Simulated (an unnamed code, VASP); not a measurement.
One calculation of VO2, two programs

```
CELL_PARAMETERS angstrom
4.44629 0.00000 0.00000
0.00000 4.44629 0.00000
0.00000 0.00000 3.00330
ATOMIC_POSITIONS crystal
V 0.50000 0.50000 0.50000
V 0.00000 0.00000 0.00000
O 0.20036 0.79964 0.50000
O 0.79964 0.20036 0.50000
O 0.70036 0.70036 0.00000
O 0.29964 0.29964 0.00000
```

Alike in both runs: task single point; functional LDA; k mesh 6 × 6 × 9; occupations fermi-dirac, width 0.05 eV; collinear spin.

```csv
,VASP,unnamed code
version,VASP 6.6.1,unnamed code
potentials or method,"VASP PAW LDA potentials, release 64 (V_sv, O)",JTH PAW LDA
plane-wave cutoff (eV),600,1380
valence electrons in the cell,50,50
```

VASP gave:

```
gap on the k mesh at the Fermi level (eV)                     : none
pressure (GPa)                                                : -13.9
traceless stress, the component that is largest in VASP (GPa) : -14.53
net moment per atom (μB)                                      : 0.33
size of the moment on the site where the two differ most (μB) : 1.01
```

Task: Estimate the unnamed code's values.

Result: gap on the k mesh at the Fermi level (eV): none; pressure (GPa): -13.6; traceless stress, the component that is largest in VASP (GPa): -14.42; net moment per atom (μB): 0.33; size of the moment on the site where the two differ most (μB): 0.81.

LDA's correlation is that of Perdew and Zunger in VASP and of Perdew and Wang (1992) in the unnamed code. Site moments also hang on the region over which each program counts them. A gap of «none» marks a metal or a gap that the smearing closes.

Cost of the runs:

- unnamed code: 39 s of wall time on 2 threads of an Arm Neoverse V1, started by `dft run input.yaml --threads 2 --pin off --max-ram 5120MiB --backend cpu --events-out ev --progress --plain --runs-dir out`.

Each time is that of a single run on a shared host, so it is rough. A time includes anything else that the run computed. The unnamed code was a development build.
